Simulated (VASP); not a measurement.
Here is a VASP 6.6.1 calculation.

Contents of POSCAR:

```
Sn
1.0
    0.0000000000      3.2840539572      3.2840539572
    3.2840539572      0.0000000000      3.2840539572
    3.2840539572      3.2840539572      0.0000000000
Sn
2
Direct
    0.5000000000      0.5000000000      0.5000000000
    0.7500000000      0.7500000000      0.7500000000
```

INCAR.step1

```
ALGO = Normal
EDIFF = 1E-4
ENCUT = 520
GGA = PE
ISMEAR = -1
LASPH = T
LCHARG = F
LREAL = F
LWAVE = T
NBANDS = 21
NELM = 60
PREC = Accurate
SIGMA = 0.1
```

File INCAR.step2:

```
ALGO = Normal
EDIFF = 1E-6
ENCUT = 520
ISIF = 2
ISMEAR = -1
ISTART = 1
LASPH = T
LCHARG = T
LELF = T
LMIXTAU = T
LREAL = F
LVHAR = T
LWAVE = F
METAGGA = R2SCAN
NBANDS = 21
NELM = 60
PREC = Accurate
SIGMA = 0.1
```

The input KPOINTS:

```
k-points
0
Gamma
  14 14 14
```

Potentials or basis: VASP PAW PBE potentials, release 64 (Sn_d).

Command:

```console
$ cat potpaw_PBE.64/Sn_d/POTCAR > POTCAR
$ cp INCAR.step1 INCAR
$ mpirun -np 1 vasp_std > vasp.out
$ cp INCAR.step2 INCAR
$ mpirun -np 1 vasp_std > vasp.out
```

Q: Predict the pressure.

A: -0.1 GPa.

Q: Estimate the band gap on the k mesh.

A: Zero (filled and empty bands touch).

Caveat: the PAW data sets were made with another functional, which shifts forces and pressure a little; spin-orbit coupling is left out, which moves the levels of the heavy elements.

Time and hardware: the r2SCAN single point behind this (2 atoms in its input) took 4.7 min of wall time on one MPI rank of Intel Xeon Platinum 8488C (Sapphire Rapids). The host was shared with other jobs.
